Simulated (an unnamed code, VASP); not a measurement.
MnF2 in VASP and in the unnamed code

INCAR

```
ALGO = Normal
EDIFF = 1E-6
ENCUT = 520
GGA = PE
ISIF = 2
ISMEAR = 0
ISPIN = 2
LASPH = True
LCHARG = True
LDAU = True
LDAUJ = 0 0
LDAUL = 2 -1
LDAUPRINT = 1
LDAUTYPE = 2
LDAUU = 3.9 0
LELF = True
LMAXMIX = 4
LORBIT = 11
LREAL = False
LVHAR = True
LWAVE = False
MAGMOM = 5 5 0 0 0 0
NBANDS = 40
NELM = 150
PREC = Accurate
SIGMA = 0.05
```

The input KPOINTS:

```
k-points
0
Gamma
  6 6 8
```

Contents of POSCAR:

```
MnF2
1.0
    4.8733996648      0.0000000000      0.0000000000
    0.0000000000      4.8733996648      0.0000000000
    0.0000000000      0.0000000000      3.3098997723
Mn F
2 4
Direct
    0.0000000000      0.0000000000      0.0000000000
    0.5000000000      0.5000000000      0.5000000000
    0.3050000000      0.3050000000      0.0000000000
    0.1950000000      0.8050000000      0.5000000000
    0.6950000000      0.6950000000      0.0000000000
    0.8050000000      0.1950000000      0.5000000000
```

Input for the unnamed code:

```yaml
crystal:
  lattice:
    - [4.8733996648, 0.0, 0.0]
    - [0.0, 4.8733996648, 0.0]
    - [0.0, 0.0, 3.3098997723]
  atoms:
    - { symbol: Mn, position: [0.0, 0.0, 0.0], spin: 5.0 }
    - { symbol: Mn, position: [0.5, 0.5, 0.5], spin: 5.0 }
    - { symbol: F, position: [0.305, 0.305, 0.0] }
    - { symbol: F, position: [0.195, 0.805, 0.5] }
    - { symbol: F, position: [0.695, 0.695, 0.0] }
    - { symbol: F, position: [0.805, 0.195, 0.5] }
basis:
  ecutwfc: 420
  ecutrho_ratio: 4
kpoints:
  mp_grid: { grid: [6, 6, 8] }
hamiltonian:
  xc: pbe
  hubbard: { sites: [{ species: Mn, l: d, u_eff: 3.9 }] }
scf:
  occupations: { method: gaussian, width: 0.05 }
  lower_state_search: "off"
output:
  forces: true
  stress: true
  eigenvalues: true
  populations: true
  hubbard: { sites: [{ species: Mn, l: d }] }
magnetization:
  spin_polarized: true
checkpoint:
  read: start.run
  write: ck
  compress: false
  write_wavefunctions: false
  write_every: 100000
```

Alike in both runs: task single point; functional PBE; k mesh 6 × 6 × 8; occupations gaussian, width 0.05 eV; collinear spin; Hubbard terms Mn d U = 3.9 eV.

|  | VASP | unnamed code |
| --- | --- | --- |
| version | VASP 6.6.1 | unnamed code |
| potentials or method | VASP PAW PBE potentials, release 64 (Mn_pv, F) | scalar-relativistic, plane waves, PAW |
| plane-wave cutoff (eV) | 520 | 420 |
| valence electrons in the cell | 54 | 58 |

```csv
,VASP,unnamed code,unnamed code less VASP
gap on the k mesh at the Fermi level (eV),2.41,2.45,+0.036
least direct gap on the mesh (eV),2.41,2.45,+0.036
pressure (GPa),4.9,5.8,+0.93
"traceless stress, the component that is largest in VASP (GPa)",0.37,0.54,+0.177
rms of the force components (eV/Å),0.017,0.017,+0.0005
net moment per atom (μB),1.67,1.67,0.000
size of the moment on the site where the two differ most (μB),4.69,4.23,-0.454
```

Site moments also hang on the region over which each program counts them. The programs project onto different local orbitals, so the same U acts differently, and such runs can settle in different states. Atom by atom the forces differ by 0.001 eV/Å (rms over components). VASP's potentials hold 54 valence electrons a cell and the unnamed code's 58, so a difference there can come from the potentials and not from the codes. The unnamed code's warnings: saved state not lowest, stability check not made.

Time and hardware:

- unnamed code: 4.1 s of wall time on 4 threads of an Arm Neoverse V2, started by `dft run input.yaml --threads 4 --pin off --max-ram 8192MiB --backend cpu --events-out ev --progress --plain --runs-dir out`.

Each time is that of a single run on a shared host, so it is rough. A time includes anything else that the run computed. The unnamed code was a development build.
